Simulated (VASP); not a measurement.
Here is a VASP 6.6.1 calculation.

Contents of INCAR:

```
SYSTEM = Sb
  ALGO = Normal
  DIPOL = 0.5 0.5 0.651
  EDIFF = 1E-6
  ENCUT = 400
  GGA = PE
  GGA_COMPAT = .False.
  IDIPOL = 3
  ISIF = 2
  ISMEAR = 0
  LASPH = .True.
  LCHARG = .True.
  LDIPOL = .True.
  LELF = .True.
  LREAL = .False.
  LVACPOTAV = .True.
  LVHAR = .True.
  LWAVE = .False.
  NBANDS = 24
  NELM = 120
  NELMDL = -8
  PREC = Accurate
  SIGMA = 0.04
```

Contents of KPOINTS:

```
k-points
0
Gamma
  6 6 1
  0 0 0
```

Contents of POSCAR:

```
Sb
1.0
    7.1437147141      0.0000000000      0.0000000000
   -3.5718573571      6.1866384198      0.0000000000
    0.0000000000      0.0000000000     22.7100000000
Sb
6
Direct
    0.6666670000      0.6666670000      0.6154671885
    0.3334936454      0.9998507040      0.6154745459
    1.0002940519      0.3334554148      0.6154745015
    0.3334982745      0.3331926609      0.6874117156
    1.0000011508      0.6666572887      0.6874090982
    0.6669630156      1.0001224342      0.6874149735
```

Potentials or basis: VASP PAW PBE potentials, release 64 (Sb).

Launch:

```sh
$ cat potpaw_PBE.64/Sb/POTCAR > POTCAR
$ mpirun -np 1 vasp_std > vasp.out
```

(1) Estimate the ionisation potential of the upper face.

(2) Predict the largest force.

(3) Estimate the band gap on the k mesh.

## Answers

(1) 4.89 eV.

(2) 0.080 eV/Å.

(3) 1.32 eV.

Caveat: spin-orbit coupling is left out, which moves the levels of the heavy elements.

Timing: the PBE single point behind this (6 atoms in its input) took 5.6 min of wall time on one MPI rank of virtual AMD Turin. The host was shared with other jobs, which can slow a run.
